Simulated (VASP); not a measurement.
B6N:

```
B N
1.0
    -2.66210    2.66210    2.66210
     2.66210   -2.66210    2.66210
     2.66210    2.66210   -2.66210
B N
6 1
Direct
  0.00000 0.29139 0.29139
  0.00000 0.70861 0.70861
  0.29139 0.00000 0.29139
  0.70861 0.00000 0.70861
  0.29139 0.29139 0.00000
  0.70861 0.70861 0.00000
  0.00000 0.00000 0.00000
```

The cell was generated, and may not be a known phase.

| Item | Value |
| --- | --- |
| Program | VASP 6.6.1 |
| Task | relaxation of cell and atoms |
| Functional | PBE |
| Potentials or basis | VASP PAW PBE potentials, release 64 (B, N) |
| Cutoff | 600 eV |
| k mesh | 4 × 4 × 4 |
| Occupations | gaussian, width 0.2 eV |
| Spin | no spin polarisation |

At the start: pressure -12.1 GPa; volume 10.78 Å³/atom.

Q: How do energy, volume and symmetry change on relaxing?

A: Over 14 steps the energy falls by 578.0 meV/atom and the volume is 8.38 Å³/atom (-22.3 %); space group Im-3m (No. 229, to 0.1 Å) before and after.

Step by step:
```tsv
step	energy change (eV)	largest force (eV/Å)	pressure (GPa)	volume (Å³)
1	0.0000	1.3305	-12.11	75.46
2	-1.3125	2.2791	-11.60	66.91
3	-1.9325	1.9295	62.06	45.17
4	-2.3326	2.5334	-0.02	58.87
5	-2.9694	2.7043	17.57	51.72
6	-2.8770	1.6573	34.00	48.45
7	-2.9865	2.4213	22.98	50.41
8	-3.1993	0.1439	32.81	49.32
9	-3.2303	0.6809	30.00	49.57
10	-3.5281	0.4446	23.17	51.24
11	-4.0042	0.3106	6.19	56.46
12	-4.0305	0.5283	2.10	58.07
13	-4.0305	0.5508	1.68	58.25
14	-4.0459	0.0287	-0.04	58.64
```

Final structure:
```
CELL_PARAMETERS angstrom
-2.44743 2.44743 2.44743
2.44743 -2.44743 2.44743
2.44743 2.44743 -2.44743
ATOMIC_POSITIONS crystal
B 0.00000 0.34162 0.34162
B 0.00000 0.65838 0.65838
B 0.34162 0.00000 0.34162
B 0.65838 0.00000 0.65838
B 0.34162 0.34162 0.00000
B 0.65838 0.65838 0.00000
N 0.00000 0.00000 0.00000
```

Caveat: the k points lie up to 0.45 Å⁻¹ apart in the final cell, too coarse for converged energies and pressures of a metal; the volume moved by over 15 % at a fixed basis, so the end points are rough; the highest band is partly filled, so the run has too few bands; an odd number of electrons without spin polarisation forces a metal; a magnetic or distorted state may lie lower.

Cost: the PBE cell relaxation behind this (7 atoms in its input) took 3.3 min of wall time on one MPI rank of Intel Xeon 8481C. The command was `mpirun -np 1 vasp_std > vasp.out`. The host was shared with other jobs, which can slow a run.
